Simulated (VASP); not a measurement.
Write the native input for VASP 6.6.1 that does the following.

```
Task                   : single point
Functional             : PBE
Potentials or basis    : VASP PAW PBE potentials, release 64 (Na_pv, Yb, Ge_d, Se)
Cutoff                 : 690 eV
k mesh                 : 3 × 3 × 1
Occupations            : gaussian, width 0.15 eV
Spin                   : collinear spin, ferromagnetic start
Starting moments       : [0.0, 0.0, 0.0, 1.0, 0.0, 0.0] μB
Dipole correction      : no
Second try             : not_converged
Further INCAR settings : ALGO = All; EDIFF = 1e-06; NBANDS = 46
```

The structure of Na3YbGeSe lies in POSCAR:

```
Na3YbGeSe
1.0
    2.9352866095     -2.9461286737      0.0000000000
    2.9352866095      2.9461286737      0.0000000000
    0.0000000000      0.0000000000     12.4428361296
Na Yb Ge Se
3 1 1 1
Direct
    0.5000000000      0.5000000000      0.2634597719
    0.5000000000      0.5000000000      0.7365402281
    0.5000000000      0.5000000000      0.0000000000
    0.0000000000      0.0000000000      0.0000000000
    0.5000000000      0.5000000000      0.5000000000
    0.0000000000      0.0000000000      0.5000000000
```

The cell was generated, and may not be a known phase.

The input as run:

INCAR

```
ALGO     = All            # electronic algorithm
EDIFF    = 1E-6           # SCF threshold, eV
ENCUT    = 690            # plane-wave cutoff, eV
GGA      = PE             # functional
GGA_COMPAT= False        
ISEARCH  = 1            
ISIF     = 2              # what is computed and relaxed
ISMEAR   = 0              # smearing method
ISPIN    = 2              # spin polarisation
KPAR     = 2            
LASPH    = True           # aspherical terms in the spheres
LCHARG   = False          # write CHGCAR
LMAXMIX  = 6              # l up to which the mixer works
LORBIT   = 11             # projections on sites
LREAL    = False          # projectors in reciprocal space
LWAVE    = False          # write WAVECAR
MAGMOM   = 0 0 0 1 0 0    # initial moments
NBANDS   = 46             # bands
NELM     = 300            # most SCF steps
PREC     = Accurate       # precision mode
SIGMA    = 0.15           # smearing width, eV
```

KPOINTS

```
k-points
0
Gamma
  3 3 1
```

Potentials or basis: VASP PAW PBE potentials, release 64 (Na_pv, Yb, Ge_d, Se).

The run is started by

```sh
$ cat potpaw_PBE.64/Na_pv/POTCAR potpaw_PBE.64/Yb/POTCAR potpaw_PBE.64/Ge_d/POTCAR potpaw_PBE.64/Se/POTCAR > POTCAR
$ mpirun -np 4 vasp_std > vasp.out
```

Results of the run:

The pressure is 0.1 GPa and the largest force is 0.033 eV/Å. The net moment is -0.07 μB per cell and the site moments are Na -0.00, +0.01 (each value once); Yb +0.07; Ge -0.17; Se -0.03 μB. The valence electrons inside the program's atomic spheres are Na 6.04, 6.16 (each value once); Yb 22.16; Ge 12.06; Se 3.72.

Caveat: the k points lie up to 0.50 Å⁻¹ apart.

Run time: 5.9 min on 4 MPI ranks on Intel(R) Xeon(R) Platinum 8259CL CPU @ 2.50GHz (Skylake/Cascade Lake) (shared host), peak memory 0.42 GiB a rank.
